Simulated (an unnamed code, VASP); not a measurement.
# One calculation of Cu3Te, two programs

The input INCAR:

```
SYSTEM = Cu3Te
PREC = Accurate
ENCUT = 520
EDIFF = 1E-6
ISMEAR = -1
SIGMA = 0.05
LREAL = .FALSE.
LASPH = .TRUE.
NELM = 100
ALGO = Fast
ISIF = 2
LWAVE = .FALSE.
LCHARG = .FALSE.
GGA = PE
NBANDS = 28
```

Contents of KPOINTS:

```
Automatic mesh
0
G
  7 7 7
  0 0 0
```

The input POSCAR:

```
Cu3Te
1.0
    3.9466620000      0.0000000000      0.0000000000
    0.0000000000      3.9466620000      0.0000000000
    0.0000000000      0.0000000000      3.9466620000
Te Cu
1 3
Direct
    0.0140370000      0.0087860000      0.0130270000
    0.4982610000      0.5113890000     -0.0033190000
    0.4929200000      0.0125780000      0.4985550000
    0.0068600000      0.5020250000      0.4900180000
```

File input.yaml:

```yaml
crystal:
  lattice:
    - [3.946662, 0.0, 0.0]
    - [0.0, 3.946662, 0.0]
    - [0.0, 0.0, 3.946662]
  atoms:
    - { symbol: Te, position: [0.014037, 0.008786, 0.013027] }
    - { symbol: Cu, position: [0.498261, 0.511389, -0.003319] }
    - { symbol: Cu, position: [0.49292, 0.012578, 0.498555] }
    - { symbol: Cu, position: [0.00686, 0.502025, 0.490018] }
hamiltonian:
  xc: pbe
  pseudopotentials: { kind: paw }
kpoints:
  mp_grid: { grid: [7, 7, 7] }
scf:
  occupations: { method: fermi_dirac, width: 0.05 }
output:
  forces: true
  stress: true
  eigenvalues: true
```

Change from the starting cell: atoms moved at random, drawn with an rms of 0.05 Å.

Alike in both runs: task single point; functional PBE; k mesh 7 × 7 × 7; occupations fermi-dirac, width 0.05 eV; no spin polarisation.

```csv
,VASP,unnamed code
version,VASP 6.6.1,unnamed code
potentials or method,"VASP PAW PBE potentials, release 64 (Te, Cu)",unnamed-code PAW
plane-wave cutoff (eV),520,420
valence electrons in the cell,39,73
```

|  | VASP | unnamed code | unnamed code less VASP |
| --- | --- | --- | --- |
| gap on the k mesh at the Fermi level (eV) | none | none | - |
| pressure (GPa) | 1.5 | 1.5 | -0.08 |
| traceless stress, the component that is largest in VASP (GPa) | 0.21 | 0.21 | -0.001 |
| rms of the force components (eV/Å) | 0.175 | 0.173 | -0.0025 |

Atom by atom the forces differ by 0.003 eV/Å (rms over components). A gap of «none» marks a metal or a gap that the smearing closes. VASP's potentials hold 39 valence electrons a cell and the unnamed code's 73, so a difference there can come from the potentials and not from the codes.

Neither program's run includes spin-orbit coupling.

Run times:

- unnamed code: 40 s of wall time on 2 threads of an Intel Xeon at 2.5 GHz (Skylake/Cascade Lake), started by `dft run input.yaml --threads 2 --pin off --max-ram 5120MiB --backend cpu --events-out ev --progress --plain --runs-dir out`.

Each time is that of a single run on a shared host, so it is rough. A run may also have computed things that aren't shown. The unnamed code was a development build. These times show the scale of the cost.
